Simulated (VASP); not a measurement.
Set up this calculation in VASP 6.6.1, as the native input.

| Quantity | Value |
| --- | --- |
| Task | single point |
| Functional | PBEsol |
| Potentials or basis | VASP PAW PBE potentials, release 64 (Ni) |
| Cutoff | 520 eV |
| k mesh | 12 × 12 × 12 |
| Occupations | fermi-dirac, width 0.1 eV |
| Spin | no spin polarisation |
| Dipole correction | no |
| Further INCAR settings | ALGO = Normal; EDIFF = 1e-06; NBANDS = 17 |

The structure of Ni lies in POSCAR:

```
Ni
1.0
    0.0000000000      2.5665184181      2.5665184181
    2.5665184181      0.0000000000      2.5665184181
    2.5665184181      2.5665184181      0.0000000000
Ni
2
Direct
    0.1250000000      0.1250000000      0.1250000000
    0.8750000000      0.8750000000      0.8750000000
```

This cell differs from its parent crystal: volume scaled by 1.08.

One way to write it, as run:

INCAR

```
SYSTEM = Ni
PREC = Accurate ; ENCUT = 520
EDIFF = 1E-6 ; ISMEAR = -1
SIGMA = 0.1 ; LREAL = .FALSE.
LASPH = .TRUE. ; NELM = 100
ALGO = Normal ; ISIF = 2
LWAVE = .FALSE. ; LCHARG = .FALSE.
GGA = PS ; NBANDS = 17
```

KPOINTS

```
Automatic mesh
0
G
  12 12 12
  0 0 0
```

Potentials or basis: VASP PAW PBE potentials, release 64 (Ni).

The run is started by

```sh
$ cat potpaw_PBE.64/Ni/POTCAR > POTCAR
$ mpirun -np 1 vasp_std > vasp.out
```

It gave:

The pressure is -6.8 GPa. The band gap on the k mesh is zero (band 10 reaches 4.20 eV, above the bottom of band 11 at 3.91 eV).

Caveat: the PAW data sets were made with another functional, which shifts forces and pressure a little; the run has no spin polarisation.

Wall time 57 s on 1 thread of Intel Xeon 8259CL, on a shared host, peak memory 0.18 GiB.
